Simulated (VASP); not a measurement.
Input of a VASP 6.6.1 run:

Contents of INCAR:

```
ALGO = Normal
EDIFF = 1E-6
ENCUT = 520
GGA = PE
ISIF = 2
ISMEAR = 0
LASPH = True
LCHARG = False
LREAL = False
LWAVE = False
NBANDS = 28
NELM = 60
PREC = Accurate
SIGMA = 0.1
```

KPOINTS

```
k-points
0
Gamma
  10 10 14
```

The input POSCAR:

```
V2SiN2
1.0
    1.9475063691     -5.5731204316      0.0000000000
    1.9475063691      5.5731204316      0.0000000000
    0.0000000000      0.0000000000      2.8133913077
V Si N
2 1 2
Direct
    0.6703849021      0.3296150979      0.0000000000
    0.3296150979      0.6703849021      0.0000000000
    0.0000000000      0.0000000000      0.0000000000
    0.8359077876      0.1640922124      0.0000000000
    0.1640922124      0.8359077876      0.0000000000
```

Potentials or basis: VASP PAW PBE potentials, release 64 (V_sv, Si, N).

Command:

```sh
$ cat potpaw_PBE.64/V_sv/POTCAR potpaw_PBE.64/Si/POTCAR potpaw_PBE.64/N/POTCAR > POTCAR
$ mpirun -np 1 vasp_std > vasp.out
```

(1) Predict the largest force.

(2) Predict the pressure.

(3) What does it give for the band gap on the k mesh?

Results:

(1) 0.077 eV/Å.

(2) 0.5 GPa.

(3) zero (bands 20 and 21 overlap by 0.60 eV).

Caveat: the run has no spin polarisation.

The PBE single point behind this (5 atoms in its input) took 5 min on one MPI rank of Intel Xeon 6975P-C (Granite Rapids). The host was shared with other jobs, which can slow a run.
